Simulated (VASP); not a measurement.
Write the native input for VASP 6.6.1 that does the following.

```yaml
Task: single point
Functional: revPBE
Potentials_or_basis: VASP PAW PBE potentials, release 64 (Ge_d)
Cutoff: 520 eV
k_mesh: 3 × 3 × 3
Occupations: fermi-dirac, width 0.05 eV
Spin: no spin polarisation
Dipole_correction: no
Further_INCAR_settings: ALGO = Normal; EDIFF = 1e-06; NBANDS = 96
```

The structure of Ge lies in POSCAR:

```
Ge
1.0
    6.0378678791      0.0000000000      0.0000000000
    0.0000000000      6.0378678791      0.0000000000
    0.0000000000      0.0000000000      7.2207694494
Ge
12
Direct
    0.0874251507      0.0874251507      0.0000000000
    0.4125748493      0.5874251507      0.7500000000
    0.9125748493      0.9125748493      0.5000000000
    0.5874251507      0.4125748493      0.2500000000
    0.1704353136      0.3716188087      0.2529760559
    0.1283811913      0.6704353136      0.0029760559
    0.8295646864      0.6283811913      0.7529760559
    0.8716188087      0.3295646864      0.5029760559
    0.6704353136      0.1283811913      0.9970239441
    0.6283811913      0.8295646864      0.2470239441
    0.3295646864      0.8716188087      0.4970239441
    0.3716188087      0.1704353136      0.7470239441
```

These files were run (other wordings do the same):

INCAR

```
SYSTEM = Ge
ALGO = Normal ; EDIFF = 1E-6
ENCUT = 520 ; GGA = RE
ISIF = 2 ; ISMEAR = -1
LASPH = .True. ; LCHARG = .False.
LREAL = .False. ; LWAVE = .False.
NBANDS = 96 ; NELM = 100
PREC = Accurate ; SIGMA = 0.05
```

KPOINTS

```
k-points
0
Gamma
  3 3 3
  0 0 0
```

Potentials or basis: VASP PAW PBE potentials, release 64 (Ge_d).

Run with:

```bash
$ cat potpaw_PBE.64/Ge_d/POTCAR > POTCAR
$ mpirun -np 1 vasp_std > vasp.out
```

Results of the run:

```
Pressure               : 0.0 GPa
Largest force          : 0.004 eV/Å
Band gap on the k mesh : 0.35 eV
```

Caveat: the PAW data sets were made with another functional, which shifts forces and pressure a little.

Wall time 2.4 min on 1 thread of Intel(R) Xeon(R) Platinum 8488C (Sapphire Rapids) (shared host), peak memory 0.38 GiB.
